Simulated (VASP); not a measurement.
Write the native input for VASP 6.6.1 that does the following.

```yaml
Task: single point
Functional: RPBE
Potentials_or_basis: VASP PAW PBE potentials, release 64 (Co)
Cutoff: 520 eV
k_mesh: 18 × 18 × 18
Occupations: fermi-dirac, width 0.1 eV
Spin: no spin polarisation
Dipole_correction: no
Further_INCAR_settings: ALGO = Normal; EDIFF = 1e-07; NBANDS = 10
```

The structure of Co lies in POSCAR:

```
Co
1.0
   -1.4127277108      1.4127277108      1.4127277108
    1.4127277108     -1.4127277108      1.4127277108
    1.4127277108      1.4127277108     -1.4127277108
Co
1
Direct
    0.0000000000      0.0000000000      0.0000000000
```

This cell differs from its parent crystal: volume scaled by 1.04.

One way to write it, as run:

INCAR

```
SYSTEM = Co
  ALGO = Normal
  EDIFF = 1E-7
  ENCUT = 520
  GGA = RP
  ISIF = 2
  ISMEAR = -1
  LASPH = .TRUE.
  LCHARG = .FALSE.
  LREAL = .FALSE.
  LWAVE = .FALSE.
  NBANDS = 10
  NELM = 100
  PREC = Accurate
  SIGMA = 0.1
```

KPOINTS

```
k-points
0
G
  18 18 18
  0 0 0
```

Potentials or basis: VASP PAW PBE potentials, release 64 (Co).

Command:

```sh
$ cat potpaw_PBE.64/Co/POTCAR > POTCAR
$ mpirun -np 1 vasp_std > vasp.out
```

It gave:

```json
{
 "Pressure": "-8.0 GPa"
}
```

Caveat: the PAW data sets were made with another functional, which shifts forces and pressure a little; the run has no spin polarisation.

Run time: 19 s on 1 thread of Intel(R) Xeon(R) Platinum 8259CL CPU @ 2.50GHz (Skylake/Cascade Lake), with other jobs on the host, peak memory 0.14 GiB.
